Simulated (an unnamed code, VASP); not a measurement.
Two plane-wave programs on Pt

Contents of INCAR:

```
PREC = Accurate
ENCUT = 600
EDIFF = 1E-7
ISMEAR = 0
SIGMA = 0.1
LREAL = F
LASPH = T
NELM = 80
ALGO = Fast
ISIF = 3
LWAVE = F
LCHARG = F
GGA = PS
IBRION = 2
NSW = 65
EDIFFG = -0.01
```

The input KPOINTS:

```
regular mesh
0
Gamma
  18 18 5
```

The input POSCAR:

```
Pt
1.0
    2.7252000919      0.0000000000      0.0000000000
   -1.3626000460      2.3600925100      0.0000000000
    0.0000000000      0.0000000000      9.4131933177
Pt
4
Direct
    0.0000000000      0.0000000000      0.0000000000
    0.3333333333      0.6666666667      0.2500000000
    0.0000000000      0.0000000000      0.5000000000
    0.6666666667      0.3333333333      0.7500000000
```

Input for the unnamed code:

```yaml
crystal:
  lattice:
    - [2.7252000919, 0.0, 0.0]
    - [-1.362600046, 2.36009251, 0.0]
    - [0.0, 0.0, 9.4131933177]
  atoms:
    - { symbol: Pt, position: [0.0, 0.0, 0.0] }
    - { symbol: Pt, position: [0.3333333333, 0.6666666667, 0.25] }
    - { symbol: Pt, position: [0.0, 0.0, 0.5] }
    - { symbol: Pt, position: [0.6666666667, 0.3333333333, 0.75] }
basis:
  ecutwfc: 420
kpoints:
  mp_grid: { grid: [18, 18, 5] }
hamiltonian:
  xc: pbesol
scf:
  occupations: { method: gaussian, width: 0.1 }
output:
  forces: true
  stress: true
  eigenvalues: true
  populations: true
relax:
  adjacent_minimum: "off"
  f_tol: 0.01
  max_steps: 45
  cell: { stress_tol: 0.05 }
```

Alike in both runs: task relaxation of cell and atoms; functional PBEsol; k mesh 18 × 18 × 5; occupations gaussian, width 0.1 eV; no spin polarisation.

```csv
,VASP,unnamed code
version,VASP 6.6.1,unnamed code
potentials or method,"VASP PAW PBE potentials, release 64 (Pt)","scalar-relativistic, plane waves, PAW"
plane-wave cutoff (eV),600,420
valence electrons in the cell,40,72
```

|  | VASP | unnamed code | unnamed code less VASP |
| --- | --- | --- | --- |
| gap on the k mesh at the Fermi level, each at its own relaxed structure (eV) | none | none | - |
| relaxed volume (Å³/atom) | 15.06 | 15.08 | +0.020 |
| relaxed length of the cell vector where the two differ most in proportion (Å) | 9.215 | 9.222 | +0.0067 |

VASP's potentials were made for PBE, not for PBEsol. A gap of «none» marks a metal or a gap that the smearing closes. VASP's potentials hold 40 valence electrons a cell and the unnamed code's 72, so a difference there can come from the potentials and not from the codes.

Neither program's run includes spin-orbit coupling. Noted on VASP's run: too few bands were computed for a metal, which touches its energy and stress.

Wall times: PBEsol cell relaxation in the unnamed code, 64 s on one thread of Arm Neoverse V1. The hosts were shared, so the times are rough. The unnamed code was a development build.
